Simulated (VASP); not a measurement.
# Ga2O3 in VASP: further runs, part 2 of 2

VASP 6.6.1.

## 4. Single point, PBE

Contents of INCAR:

```
PREC = Accurate
ENCUT = 600
EDIFF = 1E-6
ISMEAR = -1
SIGMA = 0.01
LREAL = F
LASPH = T
NELM = 120
ALGO = Normal
ISIF = 2
LWAVE = F
LCHARG = T
GGA = PE
LELF = T
LVHAR = T
NBANDS = 153
GGA_COMPAT = F
```

Contents of KPOINTS:

```
Automatic mesh
0
Gamma
  1 1 1
  0.25 0.25 0.25
```

Contents of POSCAR:

```
Ga2O3
1.0
    0.0000000000      9.2496621800      0.0000000000
   -1.3977182400      0.0000000000      5.7085775500
    6.2279771500     -1.5416103600      0.0067278600
Ga O
12 18
Direct
    0.1138291581      0.6857433733      0.6830688055
    0.2195041753      0.3142566267      0.3169311945
    0.3034886814      0.2051950762      0.8200895900
    0.0298446520      0.7948049238      0.1799104100
    0.4471624914      0.6857433733      0.6830688055
    0.5528375086      0.3142566267      0.3169311945
    0.6368220147      0.2051950762      0.8200895900
    0.3631779853      0.7948049238      0.1799104100
    0.7804958247      0.6857433733      0.6830688055
    0.8861708419      0.3142566267      0.3169311945
    0.9701553480      0.2051950762      0.8200895900
    0.6965113186      0.7948049238      0.1799104100
    0.1678719778      0.7433710484      0.0080836164
    0.1654613555      0.2566289516      0.9919163836
    0.2754907459      0.4357690604      0.6527316124
    0.0578425874      0.5642309396      0.3472683876
    0.0545240017      0.1093478874      0.3271023827
    0.2788093317      0.8906521126      0.6728976173
    0.5012053112      0.7433710484      0.0080836164
    0.4987946888      0.2566289516      0.9919163836
    0.6088240792      0.4357690604      0.6527316124
    0.3911759208      0.5642309396      0.3472683876
    0.3878573350      0.1093478874      0.3271023827
    0.6121426650      0.8906521126      0.6728976173
    0.8345386445      0.7433710484      0.0080836164
    0.8321280222      0.2566289516      0.9919163836
    0.9421574126      0.4357690604      0.6527316124
    0.7245092541      0.5642309396      0.3472683876
    0.7211906683      0.1093478874      0.3271023827
    0.9454759983      0.8906521126      0.6728976173
```

Potentials or basis: VASP PAW PBE potentials, release 64 (Ga_d, O).

Run with:

```sh
> cat potpaw_PBE.64/Ga_d/POTCAR potpaw_PBE.64/O/POTCAR > POTCAR
> mpirun -np 1 vasp_std > vasp.out
```

OUTCAR:

```text
PREC = Accurate
   ENCUT = 600
   EDIFF = 1E-6
   ISMEAR = -1
   LREAL = F
   LASPH = T
   NELM = 120
   ISIF = 2
   GGA = PE

 ion  position               nearest neighbor table
   1  0.114  0.686  0.683-  30 1.97  18 1.97  13 1.97  16 2.04  27 2.11  15 2.11
   2  0.220  0.314  0.317-  23 1.97  17 1.97  14 1.97  15 2.04  22 2.11  16 2.11
   3  0.303  0.205  0.820-  18 1.86  14 1.86  20 1.86  15 1.90
   4  0.030  0.795  0.180-  17 1.86  13 1.86  25 1.86  16 1.90
   5  0.447  0.686  0.683-  18 1.97  24 1.97  19 1.97  22 2.04  15 2.11  21 2.11
   6  0.553  0.314  0.317-  29 1.97  23 1.97  20 1.97  21 2.04  28 2.11  22 2.11
   7  0.637  0.205  0.820-  24 1.86  20 1.86  26 1.86  21 1.90
   8  0.363  0.795  0.180-  23 1.86  19 1.86  13 1.86  22 1.90
   9  0.780  0.686  0.683-  24 1.97  30 1.97  25 1.97  28 2.04  21 2.11  27 2.11
  10  0.886  0.314  0.317-  17 1.97  29 1.97  26 1.97  27 2.04  16 2.11  28 2.11
  11  0.970  0.205  0.820-  30 1.86  26 1.86  14 1.86  27 1.90
  12  0.697  0.795  0.180-  29 1.86  25 1.86  19 1.86  28 1.90
  13  0.168  0.743  0.008-   4 1.86   8 1.86   1 1.97
  14  0.165  0.257  0.992-   3 1.86  11 1.86   2 1.97
  15  0.275  0.436  0.653-   3 1.90   2 2.04   5 2.11   1 2.11
  16  0.058  0.564  0.347-   4 1.90   1 2.04  10 2.11   2 2.11
  17  0.055  0.109  0.327-   4 1.86  10 1.97   2 1.97
  18  0.279  0.891  0.673-   3 1.86   5 1.97   1 1.97
  19  0.501  0.743  0.008-   8 1.86  12 1.86   5 1.97
  20  0.499  0.257  0.992-   7 1.86   3 1.86   6 1.97
  21  0.609  0.436  0.653-   7 1.90   6 2.04   9 2.11   5 2.11
  22  0.391  0.564  0.347-   8 1.90   5 2.04   2 2.11   6 2.11
  23  0.388  0.109  0.327-   8 1.86   2 1.97   6 1.97
  24  0.612  0.891  0.673-   7 1.86   9 1.97   5 1.97
  25  0.835  0.743  0.008-  12 1.86   4 1.86   9 1.97
  26  0.832  0.257  0.992-  11 1.86   7 1.86  10 1.97
  27  0.942  0.436  0.653-  11 1.90  10 2.04   1 2.11   9 2.11
  28  0.725  0.564  0.347-  12 1.90   9 2.04   6 2.11  10 2.11
  29  0.721  0.109  0.327-  12 1.86   6 1.97  10 1.97
  30  0.945  0.891  0.673-  11 1.86   1 1.97   9 1.97

  LATTYP: Found a triclinic cell.
 ALAT       =     5.8771994966
 B/A-ratio  =     1.6412011407
 C/A-ratio  =     2.7541529852
 COS(alpha) =     0.0064926560
[... 179 lines left out ...]
   LHFCALC =     F    Hartree Fock is set to
   AEXX    =    0.0000 exact exchange contribution
   IVDW    =     0    specifies the selected vdW correction
   LEPSILON=     F    determine dielectric tensor
   LRPA    =     F    only Hartree local field effects (RPA)
 non-spin polarized calculation
  energy-cutoff  :      600.00
  volume of cell :      328.94
 maximum number of plane-waves:     10980
 NGX is ok and might be reduce to    80

 number of electron     264.0000005 magnetization

 Free energy of the ion-electron system (eV)
  ---------------------------------------------------
  ext. energy  EPLUGINS =         0.00000000
  ---------------------------------------------------
  free energy    TOTEN  =      -179.21966772 eV

  energy without entropy =     -179.21966772  energy(sigma->0) =     -179.21966772

 E-fermi :   3.5942     XC(G=0): -11.3739

 val. band max:        3.3475782943   @ k =   0.2500   0.2500   0.2500
 cond. band min:       7.5408999427   @ k =   0.2500   0.2500   0.2500
 fundamental gap:      4.1933216484
 Fermi energy:         3.5942001818

 k-point     1 :       0.2500    0.2500    0.2500
  band No.  band energies     occupation
      1     -14.8679      2.00000
      2     -14.6773      2.00000
      3     -14.5145      2.00000
      4     -14.1931      2.00000
      5     -14.1640      2.00000
      6     -14.1177      2.00000
[... 136 lines left out ...]
    143      10.4426      0.00000
    144      11.1225      0.00000
 [bands above 144 left out]

------------------------ aborting loop because EDIFF is reached ----------------------------------------

  FORCE on cell =-STRESS in cart. coord.  units (eV):
  Direction    XX          YY          ZZ          XY          YZ          ZX
  --------------------------------------------------------------------------------------
  -------------------------------------------------------------------------------------
  Total        1.2863789      0.9936870      0.7595255      0.5591765      0.4966332      0.2795967
  in kB        6.2656170      4.8399910      3.6994512      2.7236035      2.4189710      1.3618426
  external PRESSURE =       4.9350197 kB  Pullay stress =       0.0000000 kB

 VOLUME and BASIS-vectors are now :
 -----------------------------------------------------------------------------
  energy-cutoff  :      600.00
  volume of cell :      328.94
      direct lattice vectors                 reciprocal lattice vectors
     0.000000000  9.249662180  0.000000000     0.026753887  0.108112056  0.006550563
    -1.397718240  0.000000000  5.708577550    -0.000189185  0.000000000  0.175128666
     6.227977150 -1.541610360  0.006727860     0.160523321  0.000000000  0.039303377

 POSITION                                       TOTAL-FORCE (eV/Angst)
 -----------------------------------------------------------------------------------
      3.29566     -0.00014      3.91921         0.024527     -0.005374      0.002699
      1.53460      1.54176      1.79609        -0.024527      0.005374     -0.002699
      4.82069      1.54291      1.17689        -0.005771      0.004529      0.012862
      0.00956     -0.00130      4.53842         0.005771     -0.004529     -0.012862
      3.29566      3.08308      3.91921         0.024527     -0.005374      0.002699
      1.53460      4.62498      1.79609        -0.024527      0.005374     -0.002699
[... 22 lines left out ...]
      1.88435      6.16651      0.62642         0.024463      0.001462      0.008438
      2.94591      7.70799      5.08888        -0.024463     -0.001462     -0.008438
 -----------------------------------------------------------------------------------
    total drift:                               -0.000000      0.000000      0.000000

  FREE ENERGIE OF THE ION-ELECTRON SYSTEM (eV)
  ---------------------------------------------------
  free  energy   TOTEN  =      -179.2196677186 eV

  energy  without entropy=     -179.2196677186  energy(sigma->0) =     -179.21966772
```

OSZICAR:

```text
N       E                     dE             d eps       ncg     rms          rms(c)
DAV:   1     0.551999512258E+04    0.55200E+04   -0.11051E+05   354   0.341E+03
DAV:   2     0.142725574033E+04   -0.40927E+04   -0.37945E+04   306   0.109E+03
DAV:   3     0.550252941396E+01   -0.14218E+04   -0.13515E+04   378   0.381E+02
DAV:   4    -0.188870609536E+03   -0.19437E+03   -0.19015E+03   348   0.147E+02
DAV:   5    -0.206113559234E+03   -0.17243E+02   -0.17048E+02   436   0.452E+01    0.301E+01
DAV:   6    -0.178604413975E+03    0.27509E+02   -0.11509E+02   548   0.641E+01    0.871E+00
DAV:   7    -0.179354457162E+03   -0.75004E+00   -0.12646E+01   356   0.116E+01    0.607E+00
DAV:   8    -0.179293970262E+03    0.60487E-01   -0.20056E+00   508   0.763E+00    0.188E+00
DAV:   9    -0.179212988645E+03    0.80982E-01   -0.48365E-01   444   0.574E+00    0.496E-01
DAV:  10    -0.179217332651E+03   -0.43440E-02   -0.84513E-02   452   0.197E+00    0.254E-01
DAV:  11    -0.179219141446E+03   -0.18088E-02   -0.15148E-02   380   0.111E+00    0.211E-01
DAV:  12    -0.179219601982E+03   -0.46054E-03   -0.76160E-03   436   0.770E-01    0.969E-02
DAV:  13    -0.179219597015E+03    0.49671E-05   -0.23324E-03   452   0.353E-01    0.320E-02
DAV:  14    -0.179219645574E+03   -0.48559E-04   -0.68788E-04   420   0.228E-01    0.146E-02
DAV:  15    -0.179219660756E+03   -0.15183E-04   -0.21341E-04   388   0.117E-01    0.157E-02
DAV:  16    -0.179219668358E+03   -0.76014E-05   -0.11503E-04   524   0.481E-02    0.793E-03
DAV:  17    -0.179219667719E+03    0.63899E-06   -0.56025E-06   308   0.271E-02
   1 F= -.17921967E+03 E0= -.17921967E+03  d E =-.999239E-11
```

Run time: 5.3 min. Hardware: 1 thread of Intel Xeon (Emerald Rapids), shared host; peak memory 0.49 GiB.

What came out:

```yaml
Free_energy: -179.2197 eV
Pressure: 0.5 GPa
Largest_force: 0.029 eV/Å
```

Forces on the atoms (eV/Å):
```
Ga   0.025 -0.005  0.003
Ga  -0.025  0.005 -0.003
Ga  -0.006  0.005  0.013
Ga   0.006 -0.005 -0.013
Ga   0.025 -0.005  0.003
Ga  -0.025  0.005 -0.003
Ga  -0.006  0.005  0.013
Ga   0.006 -0.005 -0.013
Ga   0.025 -0.005  0.003
Ga  -0.025  0.005 -0.003
Ga  -0.006  0.005  0.013
Ga   0.006 -0.005 -0.013
O   -0.006  0.000 -0.004
O    0.006  0.000  0.004
O    0.025  0.004  0.016
O   -0.025 -0.004 -0.016
O    0.024  0.001  0.008
O   -0.024 -0.001 -0.008
O   -0.006  0.000 -0.004
O    0.006  0.000  0.004
O    0.025  0.004  0.016
O   -0.025 -0.004 -0.016
O    0.024  0.001  0.008
O   -0.024 -0.001 -0.008
O   -0.006  0.000 -0.004
O    0.006  0.000  0.004
O    0.025  0.004  0.016
O   -0.025 -0.004 -0.016
O    0.024  0.001  0.008
O   -0.024 -0.001 -0.008
```

Stress tensor (GPa, compression positive):
```
0.63 0.27 0.14
0.27 0.48 0.24
0.14 0.24 0.37
```

Caveat: the k points lie up to 1.10 Å⁻¹ apart, too coarse for converged energies, forces and pressures.

## 5. Summary

```csv
task,cell,cutoff (eV),smearing,pressure (GPa),largest force (eV/Å)
relaxation of the atoms,"atoms relaxed, atomic positions A",520,gaussian 0.01 eV,0.7,0.02
single point,"as given, atomic positions B",600,gaussian 0.01 eV,0.5,0.03
single point,"as given, atomic positions B",600,fermi-dirac 0.01 eV,0.5,0.03
```

Alike in all rows: level PBE; potentials or basis VASP PAW PBE potentials, release 64 (Ga_d, O); no spin polarisation; k mesh 1 × 1 × 1, shifted.

Caveats: all runs use coarse meshes.

Absolute energies hang on the potentials; compare differences alone.
